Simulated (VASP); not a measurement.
# Al16SiN15 (a cell with a defect) in VASP: a series of runs

Aim: see how the results for Al16SiN15 (a cell with a defect) move with the level of theory and the settings. Levels: LDA, PBE. Tasks: single point.

Everything below comes from runs of VASP 6.6.1. Logs are shortened: lines on timing, memory, paths and dates and some standing lists are left out, and cuts for length are marked.

### 1 The cell of the first run

The cell holds a defect, 32 atoms: a = 6.260 Å, b = 6.260 Å, c = 10.035 Å, α = 90.00°, β = 90.00°, γ = 120.00°.

### 2 Single point, LDA

The input, INCAR:

```
  ALGO = Normal
  EDIFF = 1E-6
  ENCUT = 520
  GGA = CA
  GGA_COMPAT = False
  ISIF = 2
  ISMEAR = -1
  LASPH = True
  LCHARG = False
  LREAL = Auto
  LWAVE = False
  NBANDS = 86
  NELECT = 128.0
  NELM = 120
  PREC = Accurate
  SIGMA = 0.01
```

The input, KPOINTS:

```
Automatic mesh
0
Gamma
  1 1 1
  0.25 0.25 0.25
```

The input, POSCAR:

```
Al16SiN15
1.0
    6.2595139128      0.0000000578      0.0000000000
   -3.1297570064      5.4208980350      0.0000000000
    0.0000000000      0.0000000000     10.0348065929
Al N Si
16 15 1
Direct
    0.3336931375      0.1631284697      0.2525980208
    0.1651006927      0.3319998248      0.4982025386
    0.3284038467      0.1683836784      0.7557312258
    0.1645140879      0.3324748326      1.0074409003
    0.3339261134      0.6704996756      0.2522888324
    0.1939724777      0.8479563902      0.5142930640
    0.3283888234      0.6599763789      0.7556108927
    0.1682618372      0.8342603289      0.9922254109
    0.8263765453      0.1630446433      0.2522168713
    0.6496001402      0.3036583988      0.5142194995
    0.8369389621      0.1686074791      0.7556908991
    0.6623814968      0.3285211088      0.9922302836
    0.8313117878      0.6654504202      0.2122141677
    0.6484290067      0.8487698680      0.5142954531
    0.8308326434      0.6661049422      0.7384534625
    0.6618449415      0.8350956603      0.9926648868
    0.3315535932      0.1661444898      0.4424612603
    0.1657734181      0.3312175730      0.1956334278
    0.3263500103      0.1701932187      0.9407678672
    0.1655473047      0.3311054217      0.6898918670
    0.3304658592      0.6700748047      0.4424969283
    0.1779982776      0.8369169141      0.1770016848
    0.3257657396      0.6590872561      0.9406023299
    0.1771046089      0.8371993885      0.7032923049
    0.8269923741      0.1666233318      0.4423782201
    0.6598576645      0.3189878949      0.1769949819
    0.8377338485      0.1711726305      0.9407123776
    0.6596400565      0.3197008118      0.7032984180
    0.6598069800      0.8368967635      0.1778082766
    0.8292248380      0.6674504764      0.9367165168
    0.6598068650      0.8372385949      0.7028091971
    0.8299398665      0.6679304594      0.4309145303
```

Potentials or basis: VASP PAW LDA potentials, release 64 (Al, N, Si).

Started as:

```bash
$ cat potpaw_LDA.64/Al/POTCAR potpaw_LDA.64/N/POTCAR potpaw_LDA.64/Si/POTCAR > POTCAR
$ mpirun -np 1 vasp_std > vasp.out
```

OUTCAR:

```text
EDIFF = 1E-6
   ENCUT = 520
   GGA = CA
   ISIF = 2
   ISMEAR = -1
   LASPH = True
   LREAL = Auto
   NELECT = 128.0
   NELM = 120
   PREC = Accurate

 ion  position               nearest neighbor table
   1  0.334  0.163  0.253-  17 1.91  18 1.91  26 1.92  22 1.92   4 3.07   2 3.07   9 3.08   5 3.08
                             6 3.13  10 3.14  13 3.16  13 3.16  12 3.16   8 3.16   5 3.18   9 3.18
   2  0.165  0.332  0.498-  17 1.89  21 1.92  25 1.92  20 1.92   1 3.07   5 3.08   9 3.08   6 3.13
                            10 3.13   3 3.13   7 3.14  11 3.14  14 3.14  14 3.14  10 3.15   6 3.15
   3  0.328  0.168  0.756-  19 1.86  24 1.87  28 1.87  20 1.88  12 2.99   6 2.99   8 2.99  10 2.99
                            11 3.08   7 3.08   4 3.09   2 3.13  15 3.13  15 3.14   7 3.18  11 3.18
   4  0.165  0.332  0.007-  19 1.88  18 1.89  23 1.89  27 1.89   9 3.06   5 3.07   1 3.07  11 3.09
                             7 3.09   3 3.09  12 3.13   8 3.13  16 3.13  16 3.13   8 3.13  12 3.13
   5  0.334  0.670  0.252-  22 1.90  21 1.91  29 1.92  18 1.93   4 3.07   2 3.08   9 3.08   1 3.08
                            14 3.14   6 3.14  16 3.15  13 3.16  13 3.16   8 3.16   1 3.18   9 3.18
   6  0.194  0.848  0.514-  21 1.85  17 1.87  24 1.90  32 2.14  14 2.84  10 2.85   3 2.99  15 2.99
                             7 2.99   2 3.13   1 3.13   5 3.14   2 3.15
   7  0.328  0.660  0.756-  23 1.86  24 1.86  31 1.87  20 1.90  14 2.98   8 2.99  16 2.99   6 2.99
                            11 3.08   3 3.08   4 3.09  15 3.13   2 3.14  15 3.14   3 3.18  11 3.18
   8  0.168  0.834  0.992-  22 1.85  23 1.88  19 1.89  30 1.92  13 2.87   3 2.99   7 2.99  16 3.09
                            12 3.09   4 3.13   4 3.13  15 3.14   5 3.16   1 3.16  12 3.17  16 3.17
   9  0.826  0.163  0.252-  26 1.90  25 1.91  29 1.92  18 1.93   4 3.06   2 3.08   5 3.08   1 3.08
[... 15 lines left out ...]
  17  0.332  0.166  0.442-  10 1.87   6 1.87   2 1.89   1 1.91
  18  0.166  0.331  0.196-   4 1.89   1 1.91   5 1.93   9 1.93
  19  0.326  0.170  0.941-   3 1.86   4 1.88   8 1.89  12 1.89
  20  0.166  0.331  0.690-   3 1.88  11 1.90   7 1.90   2 1.92
  21  0.330  0.670  0.442-   6 1.85  14 1.87   5 1.91   2 1.92
  22  0.178  0.837  0.177-   8 1.85   5 1.90  13 1.91   1 1.92
  23  0.326  0.659  0.941-   7 1.86   8 1.88   4 1.89  16 1.90
  24  0.177  0.837  0.703-   7 1.86   3 1.87   6 1.90  15 1.91
  25  0.827  0.167  0.442-  10 1.85  14 1.87   9 1.91   2 1.92
  26  0.660  0.319  0.177-  12 1.85   9 1.90  13 1.91   1 1.92
  27  0.838  0.171  0.941-  11 1.86  12 1.88   4 1.89  16 1.90
  28  0.660  0.320  0.703-  11 1.86   3 1.87  10 1.90  15 1.91
  29  0.660  0.837  0.178-  16 1.86  13 1.89   5 1.92   9 1.92
  30  0.829  0.667  0.937-  16 1.90  12 1.92   8 1.92  15 1.99
  31  0.660  0.837  0.703-  11 1.87   7 1.87  15 1.89  14 1.90
  32  0.830  0.668  0.431-  14 2.14   6 2.14  10 2.14  13 2.19  15 3.09

  LATTYP: Found a hexagonal cell.
 ALAT       =     6.2595139128
 C/A-ratio  =     1.6031287306

  Lattice vectors:

 A1 = (   6.2595139128,   0.0000000578,   0.0000000000)
 A2 = (  -3.1297570064,   5.4208980350,   0.0000000000)
 A3 = (   0.0000000000,   0.0000000000,  10.0348065929)

Analysis of symmetry for initial positions (statically):
=====================================================================
 Subroutine PRICEL returns:
 Original cell was already a primitive cell.

 Routine SETGRP: Setting up the symmetry group for a
 hexagonal supercell.

 Subroutine GETGRP returns: Found  1 space group operations
 (whereof  1 operations were pure point group operations)
 out of a pool of 24 trial point group operations.

The static configuration has the point symmetry C_1 .

Analysis of symmetry for dynamics (positions and initial velocities):
=====================================================================
 Subroutine PRICEL returns:
 Original cell was already a primitive cell.

 Routine SETGRP: Setting up the symmetry group for a
 hexagonal supercell.

 Subroutine GETGRP returns: Found  1 space group operations
 (whereof  1 operations were pure point group operations)
 out of a pool of 24 trial point group operations.

The dynamic configuration has the point symmetry C_1 .

 Subroutine INISYM returns: Found  1 space group operations
 (whereof  1 operations are pure point group operations),
 and found     1 'primitive' translations

----------------------------------------------------------------------------------------

                                     Primitive cell

  volume of cell :     340.5029

  direct lattice vectors                    reciprocal lattice vectors
     6.259513913  0.000000058  0.000000000     0.159756813  0.092235641  0.000000000
    -3.129757006  5.420898035  0.000000000    -0.000000002  0.184471279  0.000000000
     0.000000000  0.000000000 10.034806593     0.000000000  0.000000000  0.099653141

  length of vectors
[... 82 lines left out ...]
     0.159756813  0.092235641  0.000000000     1.000000000 -0.000000000  0.000000000
    -0.000000002  0.184471279  0.000000000     0.000000000  1.000000000  0.000000000
     0.000000000  0.000000000  0.099653141     0.000000000  0.000000000  1.000000000

  Length of vectors
     0.184471279  0.184471279  0.099653141

  Shift w.r.t. Gamma in fractional coordinates (k-lattice)
     0.250000000  0.250000000  0.250000000

 Subroutine IBZKPT returns following result:
 ===========================================

 Found      6 irreducible k-points:

 Following reciprocal coordinates:
            Coordinates               Weight
  0.250000  0.250000  0.250000      2.000000
 -0.250000  0.500000  0.250000      2.000000
  0.500000  0.250000  0.250000      2.000000
 -0.250000 -0.250000  0.250000      2.000000
  0.250000  0.500000  0.250000      2.000000
  0.500000 -0.250000  0.250000      2.000000
   k-points           NKPTS =      6   k-points in BZ     NKDIM =      6   number of bands    NBANDS=     86
   number of dos      NEDOS =    301   number of ions     NIONS =     32
   total plane-waves  NPLWV = 184320
   dimension x,y,z NGX =    48 NGY =   48 NGZ =   80
   dimension x,y,z NGXF=    96 NGYF=   96 NGZF=  160
   ions per type =              16  15   1
   NGX,Y,Z   is equivalent  to a cutoff of  12.75, 12.75, 13.25 a.u.
   NGXF,Y,Z  is equivalent  to a cutoff of  25.50, 25.50, 26.51 a.u.
 SYSTEM =  unknown system
   PREC   = accura    normal or accurate (medium, high low for compatibility)
   ISTART =      0    job   : 0-new  1-cont  2-samecut
   ICHARG =      2    charge: 1-file 2-atom 10-const
   ISPIN  =      1    spin polarized calculation?
   LNONCOLLINEAR =      F non collinear calculations
   LSORBIT =      F    spin-orbit coupling
   LASPH  =      T    aspherical Exc in radial PAW
   ENCUT  =  520.0 eV  38.22 Ry    6.18 a.u.  11.64 11.64 18.66*2*pi/ulx,y,z
   NELM   =    120;   NELMIN=  2; NELMDL= -5     # of ELM steps
   EDIFF  = 0.1E-05   stopping-criterion for ELM
   LREAL  =      T    real-space projection
   EDIFFG = 0.1E-04   stopping-criterion for IOM
   NSW    =      0    number of steps for IOM
   IBRION =     -1    ionic relax: 0-MD 1-quasi-New 2-CG
   NFREE  =      0    steps in history (QN), initial steepest desc. (CG)
   ISIF   =      2    stress and relaxation
   ISYM   =      2    0-nonsym 1-usesym 2-fastsym
   POTIM  = 0.5000    time-step for ionic-motion
   TEBEG  =    0.0;   TEEND  =   0.0 temperature during run
   PSTRESS=    0.0 pullay stress
   NELECT =     128.0000    total number of electrons
   NUPDOWN=      -1.0000    fix difference up-down
   EMIN   =  10.00;   EMAX   =-10.00  energy-range for DOS
   EFERMI =   0.00;   METHOD = LEGACY
   ISMEAR =    -1;   SIGMA  =   0.01  broadening in eV -4-tet -1-fermi 0-gaus
   EFERMI_NEDOS =   21; number of points for ismear=-14 and -15
   IALGO  =     38    algorithm
   IMIX   =      4    mixing-type and parameters
     AMIX     =   0.40;   BMIX     =  1.00
     AMIX_MAG =   1.60;   BMIX_MAG =  1.00
  volume/ion in A,a.u.               =      10.64        71.81
  Fermi-wavevector in a.u.,A,eV,Ry     =   1.181511  2.232733 18.993310  1.395969
  Thomas-Fermi vector in A             =   2.317783
   LORBIT       =      0    0 simple, 1 ext, 2 COOP (PROOUT), +10 PAW based schemes
   GGA     = CA    functional components
   LHFCALC =     F    Hartree Fock is set to
   AEXX    =    0.0000 exact exchange contribution
   IVDW    =     0    specifies the selected vdW correction
   LEPSILON=     F    determine dielectric tensor
   LRPA    =     F    only Hartree local field effects (RPA)
 non-spin polarized calculation
  energy-cutoff  :      520.00
  volume of cell :      340.50
 maximum number of plane-waves:      9148
 NGX is ok and might be reduce to    48

 number of electron     128.0000000 magnetization

 Free energy of the ion-electron system (eV)
  ---------------------------------------------------
  ext. energy  EPLUGINS =         0.00000000
  ---------------------------------------------------
  free energy    TOTEN  =      -245.64131673 eV

  energy without entropy =     -245.64131673  energy(sigma->0) =     -245.64131673

 E-fermi :   8.4187     XC(G=0): -11.2785

 val. band max:        8.1256837992   @ k =  -0.2500  -0.2500   0.2500
 cond. band min:      10.6423613955   @ k =   0.5000  -0.2500   0.2500
 fundamental gap:      2.5166775962
 Fermi energy:         8.4186864759

 k-point     1 :       0.2500    0.2500    0.2500
  band No.  band energies     occupation
      1      -8.6511      2.00000
      2      -8.0857      2.00000
      3      -8.0198      2.00000
      4      -7.9116      2.00000
      5      -7.5379      2.00000
      6      -7.4220      2.00000
[... 463 lines left out ...]
     75      12.8804      0.00000
     76      12.9795      0.00000
 [bands above 76 left out]

------------------------ aborting loop because EDIFF is reached ----------------------------------------

  FORCE on cell =-STRESS in cart. coord.  units (eV):
  Direction    XX          YY          ZZ          XY          YZ          ZX
  --------------------------------------------------------------------------------------
  -------------------------------------------------------------------------------------
  Total       15.9419680     13.5975140     23.9877384     -1.9801559      0.1384226     -0.2151316
  in kB       75.0121577     63.9807375    112.8701311     -9.3172793      0.6513237     -1.0122644
  external PRESSURE =      83.9543421 kB  Pullay stress =       0.0000000 kB

 VOLUME and BASIS-vectors are now :
 -----------------------------------------------------------------------------
  energy-cutoff  :      520.00
  volume of cell :      340.50
      direct lattice vectors                 reciprocal lattice vectors
     6.259513913  0.000000058  0.000000000     0.159756813  0.092235641  0.000000000
    -3.129757006  5.420898035  0.000000000    -0.000000002  0.184471279  0.000000000
     0.000000000  0.000000000 10.034806593     0.000000000  0.000000000  0.099653141

 POSITION                                       TOTAL-FORCE (eV/Angst)
 -----------------------------------------------------------------------------------
      1.57820      0.88430      2.53477         0.116068     -0.067185     -0.077839
     -0.00563      1.79974      4.99937        -0.241454      0.131426      0.012595
      1.52865      0.91279      7.58362         0.147857     -0.083101      0.047077
     -0.01079      1.80231      0.07467        -0.098987      0.050683     -0.014779
     -0.00829      3.63471      2.53167         0.073889     -0.063798      0.030500
     -1.43972      4.59669      5.16083        -0.100591      0.074819      0.001987
[... 24 lines left out ...]
      1.50972      4.53859      7.05255        -0.217707      0.120980      0.034608
      3.10456      3.62078      4.32414         0.082147     -0.061146      0.026761
 -----------------------------------------------------------------------------------
    total drift:                                0.008104      0.000997     -0.001731

  FREE ENERGIE OF THE ION-ELECTRON SYSTEM (eV)
  ---------------------------------------------------
  free  energy   TOTEN  =      -245.6413167313 eV

  energy  without entropy=     -245.6413167313  energy(sigma->0) =     -245.64131673
```

Run time: 5.6 min. Hardware: 1 thread of Intel Xeon (Emerald Rapids), shared host; peak memory 0.4 GiB.

What came out:

```
Free energy   : -245.6413 eV
Largest force : 0.320 eV/Å
```

Forces on the atoms (eV/Å):
```
Al   0.116 -0.067 -0.078
Al  -0.241  0.131  0.013
Al   0.148 -0.083  0.047
Al  -0.099  0.051 -0.015
Al   0.074 -0.064  0.030
Al  -0.101  0.075  0.002
Al   0.124 -0.030  0.025
Al  -0.110  0.095  0.040
Al   0.096 -0.038  0.026
Al  -0.112  0.055  0.004
Al   0.087 -0.099  0.028
Al  -0.137  0.047  0.038
Al   0.180 -0.099  0.021
Al  -0.104  0.058 -0.043
Al   0.153 -0.095  0.071
Al  -0.116  0.060  0.036
N    0.269 -0.168  0.042
N   -0.141  0.075 -0.032
N    0.143 -0.072 -0.049
N   -0.149  0.102  0.013
N    0.197 -0.091  0.010
N   -0.207  0.087  0.014
N    0.199 -0.061 -0.026
N   -0.168  0.109 -0.072
N    0.178 -0.113  0.019
N   -0.172  0.125  0.018
N    0.157 -0.142 -0.035
N   -0.183  0.105 -0.079
N   -0.158  0.103 -0.143
N    0.213 -0.116  0.015
N   -0.218  0.121  0.035
Si   0.082 -0.061  0.027
```

Levels at points of the mesh, in eV from the Fermi level:
```csv
k point,band 60,band 61,band 62,band 63,band 64,band 65,band 66,band 67,band 68,band 69
"(0.25, 0.25, 0.25)",-3.23,-3.06,-0.97,-0.79,-0.29,2.25,2.89,3.27,3.52,3.62
```

Caveat: the k points lie up to 0.58 Å⁻¹ apart; the cell carries a net charge on a neutralising background, which shifts energy and pressure; the cell is charged against a uniform background, so pressure and absolute levels hang on convention.

(Continued in part 2 of 2.)
